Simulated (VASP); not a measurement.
A run of VASP 6.6.1 is set up as follows.

INCAR

```
PREC = Accurate
ENCUT = 600
EDIFF = 1E-6
ISMEAR = 0
SIGMA = 0.15
LREAL = False
LASPH = True
NELM = 120
ALGO = Normal
ISIF = 2
LWAVE = False
LCHARG = False
GGA = PE
NBANDS = 34
GGA_COMPAT = False
```

The input KPOINTS:

```
regular mesh
0
Gamma
  3 3 2
```

Contents of POSCAR:

```
TaAl2O5
1.0
    2.4214141821     -2.7498464730      0.0000000000
    2.4214141821      2.7498464730      0.0000000000
    0.0000000000      0.0000000000      8.0267490007
Ta Al O
1 2 5
Direct
    0.0000000000      0.0000000000      0.5000000000
    0.0000000000      0.0000000000      0.1593375483
    0.0000000000      0.0000000000      0.8406624517
    0.7700095566      0.2299904434      0.3194416806
    0.2299904434      0.7700095566      0.3194416806
    0.2299904434      0.7700095566      0.6805583194
    0.7700095566      0.2299904434      0.6805583194
    0.5000000000      0.5000000000      0.0000000000
```

Potentials or basis: VASP PAW PBE potentials, release 64 (Ta_pv, Al, O).

The run is started by

```bash
$ cat potpaw_PBE.64/Ta_pv/POTCAR potpaw_PBE.64/Al/POTCAR potpaw_PBE.64/O/POTCAR > POTCAR
$ mpirun -np 1 vasp_std > vasp.out
```

Q: Predict the pressure.

A: 0.5 GPa.

Q: What does it give for the largest force?

A: 0.155 eV/Å.

Q: Predict the band gap on the k mesh.

A: Zero (an odd number of electrons rules out a gap without spin polarisation).

Forces on the atoms (eV/Å):
```
Ta   0.000  0.000  0.000
Al   0.000  0.000 -0.033
Al   0.000  0.000  0.033
O    0.000  0.115 -0.104
O    0.000 -0.115 -0.104
O    0.000 -0.115  0.104
O    0.000  0.115  0.104
O    0.000  0.000  0.000
```

Caveat: the k points lie up to 0.58 Å⁻¹ apart, too coarse for converged energies and pressures of a metal; spin-orbit coupling is left out, which moves the levels of the heavy elements; an odd number of electrons without spin polarisation forces a metal; a magnetic or distorted state may lie lower.

Time and hardware: the PBE single point behind this (8 atoms in its input) took 39 s (wall time) on one MPI rank of Intel Xeon 8481C. The host was shared with other jobs, which can slow a run.
